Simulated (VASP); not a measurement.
Here is a VASP 6.6.1 calculation.

File INCAR:

```
PREC = Accurate ; ENCUT = 500
EDIFF = 1E-6 ; ISMEAR = 0
SIGMA = 0.1 ; LREAL = F
LASPH = T ; NELM = 120
ALGO = Normal ; ISIF = 2
LWAVE = F ; LCHARG = F
GGA = PE ; NBANDS = 40
GGA_COMPAT = F
```

File KPOINTS:

```
Automatic mesh
0
Gamma
  6 6 6
```

The input POSCAR:

```
GaIr2
1.0
    0.0000000000      3.6823184067      3.6823184067
    3.6823184067      0.0000000000      3.6823184067
    3.6823184067      3.6823184067      0.0000000000
Ga Ir
2 4
Direct
    0.5000000000      0.5000000000      0.5000000000
    0.7500000000      0.7500000000      0.7500000000
    0.1250000000      0.1250000000      0.1250000000
    0.6250000000      0.1250000000      0.1250000000
    0.1250000000      0.1250000000      0.6250000000
    0.1250000000      0.6250000000      0.1250000000
```

Potentials or basis: VASP PAW PBE potentials, release 64 (Ga_d, Ir).

Launch:

```sh
$ cat potpaw_PBE.64/Ga_d/POTCAR potpaw_PBE.64/Ir/POTCAR > POTCAR
$ mpirun -np 1 vasp_std > vasp.out
```

Task: Predict the band gap on the k mesh.

Result: Zero (bands 31 and 32 overlap by 0.78 eV).

Task: Estimate the pressure.

Result: 0.3 GPa.

Caveat: spin-orbit coupling is left out, which moves the levels of the heavy elements.

Cost: the PBE single point behind this (6 atoms in its input) took 78 s on one MPI rank of Intel Xeon 8481C. The host was shared, so the time is rough.
